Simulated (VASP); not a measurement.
# GaP (I-4m2) in VASP: further runs, part 2 of 2

VASP 6.6.1. Earlier steps stand in the parts before.

## Step 3: Single point, r2SCAN (strain +0.050 along x and y, -0.025 along z)

Input file POSCAR:

```
GaP
1.0
    0.0000000000      2.8615125000      2.6571187500
    2.8615125000      0.0000000000      2.6571187500
    2.8615125000      2.8615125000      0.0000000000
Ga P
1 1
Direct
    0.0000000000      0.0000000000      0.0000000000
    0.7500000000      0.7500000000      0.7500000000
```

Input file INCAR.step1:

```
SYSTEM = GaP
  PREC = Accurate
  ENCUT = 520
  ISMEAR = 0
  SIGMA = 0.05
  LREAL = .False.
  LASPH = .True.
  NELM = 60
  NBANDS = 16
  GGA = PE
  ALGO = Normal
  EDIFF = 1E-4
  LWAVE = .True.
  LCHARG = .False.
```

Input file INCAR.step2:

```
SYSTEM = GaP
  PREC = Accurate
  ENCUT = 520
  EDIFF = 1E-6
  ISMEAR = 0
  SIGMA = 0.05
  LREAL = .False.
  LASPH = .True.
  NELM = 60
  ALGO = Normal
  ISIF = 2
  LWAVE = .False.
  LCHARG = .False.
  METAGGA = R2SCAN
  LMIXTAU = .True.
  NBANDS = 16
  ISTART = 1
```

Input file KPOINTS:

```
regular mesh
0
Gamma
  8 8 8
  0 0 0
```

Potentials or basis: VASP PAW PBE potentials, release 64 (Ga_d, P).

Launch:

```sh
$ cat potpaw_PBE.64/Ga_d/POTCAR potpaw_PBE.64/P/POTCAR > POTCAR
$ cp INCAR.step1 INCAR
$ mpirun -np 1 vasp_std > vasp.out
$ cp INCAR.step2 INCAR
$ mpirun -np 1 vasp_std > vasp.out
```

OUTCAR:

```text
SYSTEM = GaP
   PREC = Accurate
   ENCUT = 520
   EDIFF = 1E-6
   ISMEAR = 0
   LREAL = .False.
   LASPH = .True.
   NELM = 60
   ISIF = 2
   METAGGA = R2SCAN
   ISTART = 1

 ion  position               nearest neighbor table
   1  0.000  0.000  0.000-   2 2.42   2 2.42   2 2.42   2 2.42
   2  0.750  0.750  0.750-   1 2.42   1 2.42   1 2.42   1 2.42

  LATTYP: Found a body centered tetragonal cell.
 ALAT       =     4.0467897864
 C/A-ratio  =     1.3131983079

  Lattice vectors:

 A1 = (   0.0000000000,  -2.8615125000,  -2.6571187500)
 A2 = (   0.0000000000,   2.8615125000,  -2.6571187500)
 A3 = (   2.8615125000,   0.0000000000,   2.6571187500)

Analysis of symmetry for initial positions (statically):
=====================================================================
 Subroutine PRICEL returns:
 Original cell was already a primitive cell.

 Routine SETGRP: Setting up the symmetry group for a
 body centered tetragonal supercell.

 Subroutine GETGRP returns: Found  8 space group operations
 (whereof  8 operations were pure point group operations)
 out of a pool of 16 trial point group operations.

The static configuration has the point symmetry D_2d.

Analysis of symmetry for dynamics (positions and initial velocities):
=====================================================================
 Subroutine PRICEL returns:
 Original cell was already a primitive cell.

 Routine SETGRP: Setting up the symmetry group for a
 body centered tetragonal supercell.

 Subroutine GETGRP returns: Found  8 space group operations
 (whereof  8 operations were pure point group operations)
 out of a pool of 16 trial point group operations.

The dynamic configuration has the point symmetry D_2d.

 Subroutine INISYM returns: Found  8 space group operations
 (whereof  8 operations are pure point group operations),
 and found     1 'primitive' translations

----------------------------------------------------------------------------------------

                                     Primitive cell

  volume of cell :      43.5143

  direct lattice vectors                    reciprocal lattice vectors
     0.000000000  2.861512500  2.657118750    -0.174732768  0.174732768  0.188173750
     2.861512500  0.000000000  2.657118750     0.174732768 -0.174732768  0.188173750
     2.861512500  2.861512500  0.000000000     0.174732768  0.174732768 -0.188173750

  length of vectors
     3.904937111  3.904937111  4.046789786     0.310600130  0.310600130  0.310600130

  position of ions in fractional coordinates (direct lattice)
     0.000000000  0.000000000  0.000000000
     0.750000000  0.750000000  0.750000000

  ion indices of the primitive-cell ions
   primitive index   ion index
                 1           1
                 2           2

----------------------------------------------------------------------------------------

 KPOINTS: regular mesh

Automatic generation of k-mesh.
 Grid dimensions read from file:
 generate k-points for:    8    8    8

 Generating k-lattice:

  Cartesian coordinates                     Fractional coordinates (reciprocal lattice)
    -0.021841596  0.021841596  0.023521719     0.125000000 -0.000000000  0.000000000
     0.021841596 -0.021841596  0.023521719    -0.000000000  0.125000000  0.000000000
     0.021841596  0.021841596 -0.023521719     0.000000000  0.000000000  0.125000000

  Length of vectors
     0.038825016  0.038825016  0.038825016

  Shift w.r.t. Gamma in fractional coordinates (k-lattice)
     0.000000000  0.000000000  0.000000000

 Subroutine IBZKPT returns following result:
 ===========================================

 Found     59 irreducible k-points:

 Following reciprocal coordinates:
            Coordinates               Weight
  0.000000  0.000000  0.000000      1.000000
  0.125000 -0.000000  0.000000      8.000000
  0.250000 -0.000000  0.000000      8.000000
  0.375000  0.000000  0.000000      8.000000
  0.500000 -0.000000  0.000000      4.000000
  0.125000  0.125000  0.000000      2.000000
[... 16 lines left out ...]
  0.250000 -0.000000  0.125000     16.000000
  0.375000  0.000000  0.125000     16.000000
 [... further k-points ...]
   k-points           NKPTS =     59   k-points in BZ     NKDIM =     59   number of bands    NBANDS=     16
   number of dos      NEDOS =    301   number of ions     NIONS =      2
   total plane-waves  NPLWV =  27000
   dimension x,y,z NGX =    30 NGY =   30 NGZ =   30
   dimension x,y,z NGXF=    60 NGYF=   60 NGZF=   60
   ions per type =               1   1
   NGX,Y,Z   is equivalent  to a cutoff of  12.77, 12.77, 12.32 a.u.
   NGXF,Y,Z  is equivalent  to a cutoff of  25.54, 25.54, 24.65 a.u.
 SYSTEM =  GaP
   PREC   = accura    normal or accurate (medium, high low for compatibility)
   ISTART =      1    job   : 0-new  1-cont  2-samecut
   ICHARG =      0    charge: 1-file 2-atom 10-const
   ISPIN  =      1    spin polarized calculation?
   LNONCOLLINEAR =      F non collinear calculations
   LSORBIT =      F    spin-orbit coupling
   LASPH  =      T    aspherical Exc in radial PAW
   ENCUT  =  520.0 eV  38.22 Ry    6.18 a.u.   7.26  7.26  7.52*2*pi/ulx,y,z
   NELM   =     60;   NELMIN=  2; NELMDL=  0     # of ELM steps
   EDIFF  = 0.1E-05   stopping-criterion for ELM
   LREAL  =      F    real-space projection
   EDIFFG = 0.1E-04   stopping-criterion for IOM
   NSW    =      0    number of steps for IOM
   IBRION =     -1    ionic relax: 0-MD 1-quasi-New 2-CG
   NFREE  =      0    steps in history (QN), initial steepest desc. (CG)
   ISIF   =      2    stress and relaxation
   ISYM   =      2    0-nonsym 1-usesym 2-fastsym
   POTIM  = 0.5000    time-step for ionic-motion
   TEBEG  =    0.0;   TEEND  =   0.0 temperature during run
   PSTRESS=    0.0 pullay stress
   NELECT =      18.0000    total number of electrons
   NUPDOWN=      -1.0000    fix difference up-down
   EMIN   =  10.00;   EMAX   =-10.00  energy-range for DOS
   EFERMI =   0.00;   METHOD = LEGACY
   ISMEAR =     0;   SIGMA  =   0.05  broadening in eV -4-tet -1-fermi 0-gaus
   EFERMI_NEDOS =   21; number of points for ismear=-14 and -15
   IALGO  =     38    algorithm
   IMIX   =      4    mixing-type and parameters
     AMIX     =   0.40;   BMIX     =  1.00
     AMIX_MAG =   1.60;   BMIX_MAG =  1.00
  volume/ion in A,a.u.               =      21.76       146.82
  Fermi-wavevector in a.u.,A,eV,Ry     =   1.219799  2.305086 20.244237  1.487909
  Thomas-Fermi vector in A             =   2.355039
   LORBIT       =      0    0 simple, 1 ext, 2 COOP (PROOUT), +10 PAW based schemes
   METAGGA = R2SCAN    functional components
   LHFCALC =     F    Hartree Fock is set to
   AEXX    =    0.0000 exact exchange contribution
   IVDW    =     0    specifies the selected vdW correction
   LEPSILON=     F    determine dielectric tensor
   LRPA    =     F    only Hartree local field effects (RPA)
 non-spin polarized calculation
 Gauss-broadening in eV      SIGMA  =   0.05
  energy-cutoff  :      520.00
  volume of cell :       43.51
 maximum number of plane-waves:      1202
 NGX is ok and might be reduce to    30

 number of electron      18.0000010 magnetization

 Free energy of the ion-electron system (eV)
  ---------------------------------------------------
  ext. energy  EPLUGINS =         0.00000000
  ---------------------------------------------------
  free energy    TOTEN  =       -21.37138332 eV

  energy without entropy =      -21.37138332  energy(sigma->0) =      -21.37138332

 E-fermi :   4.2475     XC(G=0): -10.2050

 val. band max:        3.9957158714   @ k =   0.0000   0.0000   0.0000
 cond. band min:       5.2934353629   @ k =   0.3750   0.3750   0.0000
 fundamental gap:      1.2977194915
 Fermi energy:         4.2475276075

 k-point     1 :       0.0000    0.0000    0.0000
  band No.  band energies     occupation
      1     -11.1528      2.00000
      2     -11.1528      2.00000
      3     -11.1322      2.00000
      4     -11.0651      2.00000
      5     -11.0482      2.00000
      6      -8.7242      2.00000
[... 8 lines left out ...]
     15      13.2885      0.00000
     16      14.4475      0.00000
[... 419 lines left out ...]
 k-point    24 :       0.3750    0.0000    0.1250
  band No.  band energies     occupation
      1     -11.2059      2.00000
      2     -11.1292      2.00000
      3     -11.1163      2.00000
      4     -11.0640      2.00000
      5     -11.0446      2.00000
      6      -7.3624      2.00000
[... 8 lines left out ...]
     15      14.6054      0.00000
     16      15.4197      0.00000

 [... further k-points ...]

------------------------ aborting loop because EDIFF is reached ----------------------------------------

  FORCE on cell =-STRESS in cart. coord.  units (eV):
  Direction    XX          YY          ZZ          XY          YZ          ZX
  --------------------------------------------------------------------------------------
  -------------------------------------------------------------------------------------
  Total       -1.9570568     -1.9570568     -0.5422162      0.0000000     -0.0000000      0.0000000
  in kB      -72.0579268    -72.0579268    -19.9641489      0.0000000     -0.0000000      0.0000000
  external PRESSURE =     -54.6933341 kB  Pullay stress =       0.0000000 kB

 VOLUME and BASIS-vectors are now :
 -----------------------------------------------------------------------------
  energy-cutoff  :      520.00
  volume of cell :       43.51
      direct lattice vectors                 reciprocal lattice vectors
     0.000000000  2.861512500  2.657118750    -0.174732768  0.174732768  0.188173750
     2.861512500  0.000000000  2.657118750     0.174732768 -0.174732768  0.188173750
     2.861512500  2.861512500  0.000000000     0.174732768  0.174732768 -0.188173750

 POSITION                                       TOTAL-FORCE (eV/Angst)
 -----------------------------------------------------------------------------------
      0.00000      0.00000      0.00000        -0.000000     -0.000000     -0.000000
      4.29227      4.29227      3.98568         0.000000      0.000000      0.000000
 -----------------------------------------------------------------------------------
    total drift:                                0.000015      0.000015     -0.000038

  FREE ENERGIE OF THE ION-ELECTRON SYSTEM (eV)
  ---------------------------------------------------
  free  energy   TOTEN  =       -21.3713833234 eV

  energy  without entropy=      -21.3713833234  energy(sigma->0) =      -21.37138332
```

Run time: 94 s. Hardware: 1 thread of Intel Xeon Platinum 8488C (Sapphire Rapids), shared host; peak memory 0.19 GiB.

Results:

```yaml
Free_energy: -21.3714 eV
Pressure: -5.5 GPa
Band_gap_on_the_k_mesh: 1.30 eV (least direct gap 1.43 eV)
```

Caveat: the cell differs from its parent crystal (strain +0.050 along x and y, -0.025 along z); the stress differs along the axes, from -7 to -2 GPa; the PAW data sets were made with another functional, which shifts forces and pressure a little.

## Step 4: Single point, r2SCAN (strain +0.050 along x and y, +0.000 along z)

Input file POSCAR:

```
GaP
1.0
    0.0000000000      2.8615125000      2.7252500000
    2.8615125000      0.0000000000      2.7252500000
    2.8615125000      2.8615125000      0.0000000000
Ga P
1 1
Direct
    0.0000000000      0.0000000000      0.0000000000
    0.7500000000      0.7500000000      0.7500000000
```

Input file INCAR.step1:

```
PREC = Accurate ; ENCUT = 520
ISMEAR = 0 ; SIGMA = 0.05
LREAL = False ; LASPH = True
NELM = 80 ; NBANDS = 16
GGA = PE ; ALGO = Normal
EDIFF = 1E-4 ; LWAVE = True
LCHARG = False
```

Input file INCAR.step2:

```
PREC = Accurate ; ENCUT = 520
EDIFF = 1E-6 ; ISMEAR = 0
SIGMA = 0.05 ; LREAL = False
LASPH = True ; NELM = 80
ALGO = Normal ; ISIF = 2
LWAVE = False ; LCHARG = False
METAGGA = R2SCAN ; LMIXTAU = True
NBANDS = 16 ; ISTART = 1
```

Input file KPOINTS:

```
Automatic mesh
0
Gamma
  8 8 8
```

Launch:

```sh
$ cat potpaw_PBE.64/Ga_d/POTCAR potpaw_PBE.64/P/POTCAR > POTCAR
$ cp INCAR.step1 INCAR
$ mpirun -np 1 vasp_std > vasp.out
$ cp INCAR.step2 INCAR
$ mpirun -np 1 vasp_std > vasp.out
```

Run time: 94 s. Hardware: 1 thread of Intel Xeon Platinum 8488C (Sapphire Rapids), shared host; peak memory 0.19 GiB.

It converged, with:

```
Free energy            : -21.3484 eV
Pressure               : -6.9 GPa
Band gap on the k mesh : 1.32 eV
```

Stress tensor (GPa, compression positive):
```
-8.07  0.00  0.00
 0.00 -8.07  0.00
 0.00  0.00 -4.52
```

Levels at points of the mesh, in eV from the valence-band top:
| k point | band 5 | band 6 | band 7 | band 8 | band 9 | band 10 | band 11 | band 12 | band 13 | band 14 |
| --- | --- | --- | --- | --- | --- | --- | --- | --- | --- | --- |
| (0.00, 0.00, 0.00) | -14.94 | -12.47 | -0.25 | -0.25 | 0.00 | 1.32 | 3.97 | 4.09 | 4.09 | 8.82 |
| (0.50, 0.00, 0.00) | -14.93 | -10.62 | -6.47 | -1.37 | -1.01 | 1.51 | 4.74 | 5.12 | 8.43 | 10.70 |
| (0.50, 0.50, 0.00) | -14.92 | -9.70 | -6.47 | -2.83 | -2.83 | 1.68 | 1.73 | 10.41 | 10.41 | 11.19 |
| (0.50, 0.00, 0.50) | -14.93 | -9.88 | -6.77 | -2.53 | -2.50 | 2.04 | 2.15 | 10.26 | 10.32 | 10.73 |

Caveat: the cell differs from its parent crystal (strain +0.050 along x and y, +0.000 along z); the cell stands under tension; the PAW data sets were made with another functional, which shifts forces and pressure a little. A k mesh can miss the band edges.

## Step 5: Summary

| cell | gap on the mesh (eV) | pressure (GPa) |
| --- | --- | --- |
| a = 3.859, b = 3.859, c = 4.047 Å, angles 58.4, 58.4, 63.2°, 2 atoms | 1.03 | -3.9 |
| a = 3.905, b = 3.905, c = 4.047 Å, angles 58.8, 58.8, 62.4°, 2 atoms | 1.30 | -5.5 |
| a = 3.952, b = 3.952, c = 4.047 Å, angles 59.2, 59.2, 61.6°, 2 atoms | 1.32 | -6.9 |

Alike in all rows: task single point; level r2SCAN; potentials or basis VASP PAW PBE potentials, release 64 (Ga_d, P); no spin polarisation; k mesh 8 × 8 × 8; cutoff (eV) 520; smearing gaussian 0.05 eV.

Caveats: the PAW data sets were made with another functional, which shifts forces and pressure a little; the stress differs along the axes, from -6 to 1 GPa (at least some runs); the stress differs along the axes, from -7 to -2 GPa (at least some runs); the cell stands under tension (at least some runs).

Total energies depend on the potentials used, so only differences within one code and one set of settings carry meaning.
